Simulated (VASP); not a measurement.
Set up this calculation in VASP 6.6.1, as the native input.

```yaml
Task: single point
Functional: revPBE
Dispersion: D3(BJ)
Potentials_or_basis: VASP PAW PBE potentials, release 64 (S, H)
Cutoff: 400 eV
k_mesh: 1 × 1 × 1
Occupations: gaussian, width 0.005 eV
Spin: no spin polarisation
Dipole_correction: no
Further_INCAR_settings: ALGO = Normal; EDIFF = 1e-06; NBANDS = 11; NELMDL = -8
```

The structure of SH2 lies in POSCAR:

```
H2S
1.0
   12.3255669104      0.0000000000      0.0000000000
    0.0000000000     12.8255669104      0.0000000000
    0.0000000000      0.0000000000     13.3255669104
S H
1 2
Direct
    0.5294691500      0.5110600700      0.4594833100
    0.5162436300      0.4312875900      0.5244762600
    0.4663476000      0.5742980600      0.5158113300
```

The input as run:

INCAR

```
SYSTEM = H2S
PREC = Accurate ; ENCUT = 400
EDIFF = 1E-6 ; ISMEAR = 0
SIGMA = 0.005 ; LREAL = .False.
LASPH = .True. ; NELM = 120
ALGO = Normal ; ISIF = 2
LWAVE = .False. ; LCHARG = .True.
GGA = RE ; IVDW = 12
LELF = .True. ; LVHAR = .True.
NBANDS = 11 ; GGA_COMPAT = .False.
NELMDL = -8
```

KPOINTS

```
regular mesh
0
Gamma
  1 1 1
  0 0 0
```

Potentials or basis: VASP PAW PBE potentials, release 64 (S, H).

Launch:

```console
$ cat potpaw_PBE.64/S/POTCAR potpaw_PBE.64/H/POTCAR > POTCAR
$ mpirun -np 1 vasp_gam > vasp.out
```

It gave:

| Item | Value |
| --- | --- |
| Largest force | 0.039 eV/Å |
| Gap between the frontier levels | 5.31 eV |
| Dispersion energy per atom | -0.020 eV |

Caveat: the PAW data sets were made with another functional, which shifts forces and pressure a little.

It took 110 s on 1 thread of AMD EPYC 7R43 64-Core Processor (Zen 3) (shared host), peak memory 0.94 GiB.
